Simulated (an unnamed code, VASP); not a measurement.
**Two plane-wave programs on Pd**

File INCAR:

```
SYSTEM = Pd
PREC = Accurate
ENCUT = 520
EDIFF = 1E-6
ISMEAR = -1
SIGMA = 0.05
LREAL = .FALSE.
LASPH = .TRUE.
NELM = 150
ALGO = Normal
ISIF = 2
LWAVE = .FALSE.
LCHARG = .TRUE.
ISPIN = 2
MAGMOM = 0.5
LORBIT = 11
LMAXMIX = 4
LELF = .TRUE.
LVHAR = .TRUE.
NBANDS = 15
```

The input KPOINTS:

```
regular mesh
0
G
  14 14 14
  0 0 0
```

Contents of POSCAR:

```
Pd
1.0
    0.0000000000      1.9202771092      1.9202771092
    1.9202771092      0.0000000000      1.9202771092
    1.9202771092      1.9202771092      0.0000000000
Pd
1
Direct
    0.0000000000      0.0000000000      0.0000000000
```

Input for the unnamed code:

```yaml
crystal:
  lattice:
    - [0.0, 1.9202771092, 1.9202771092]
    - [1.9202771092, 0.0, 1.9202771092]
    - [1.9202771092, 1.9202771092, 0.0]
  atoms:
    - { symbol: Pd, position: [0.0, 0.0, 0.0], spin: 0.5 }
hamiltonian:
  xc: lda
  pseudopotentials:
    kind: paw
    paw:
      Pd: "pseudopotentials/Pd.paw"
basis:
  ecutwfc: 600
  fft_grid_basis: typed
kpoints:
  mp_grid: { grid: [14, 14, 14], shift: [0, 0, 0] }
magnetization:
  spin_polarized: true
scf:
  occupations: { method: fermi_dirac, width: 0.05 }
  lower_state_search: "off"
output:
  stress: true
  write_density: true
  write_potential: true
  elf: true
  volumetric_format: npy
```

Alike in both runs: task single point; functional LDA; k mesh 14 × 14 × 14; occupations fermi-dirac, width 0.05 eV; collinear spin.

```csv
,VASP,unnamed code
version,VASP 6.6.1,unnamed code
potentials or method,"VASP PAW LDA potentials, release 64 (Pd), cutoff 520 eV","plane waves (600 eV) with PAW, scalar-relativistic"
valence electrons in the cell,10,18
```

```csv
,VASP,unnamed code,unnamed code less VASP
pressure (GPa),0.3,-0.1,-0.39
net moment per atom (μB),0.01,0.00,-0.012
```

LDA's correlation is that of Perdew and Zunger in VASP and of Perdew and Wang (1992) in the unnamed code. VASP's potentials hold 10 valence electrons a cell and the unnamed code's 18, so a difference there can come from the potentials and not from the codes. The unnamed code's warnings: seeded moment not kept.

Run times:

- unnamed code: 9 s of wall time on 2 threads of an Arm Neoverse V1, started by `dft run input.yaml --threads 2 --pin off --max-ram 5120MiB --backend cpu --events-out ev --progress --plain --runs-dir out`.

Each time is that of a single run on a host shared with other jobs, which can slow it. A run may also have computed things that aren't shown. The unnamed code was a development build.
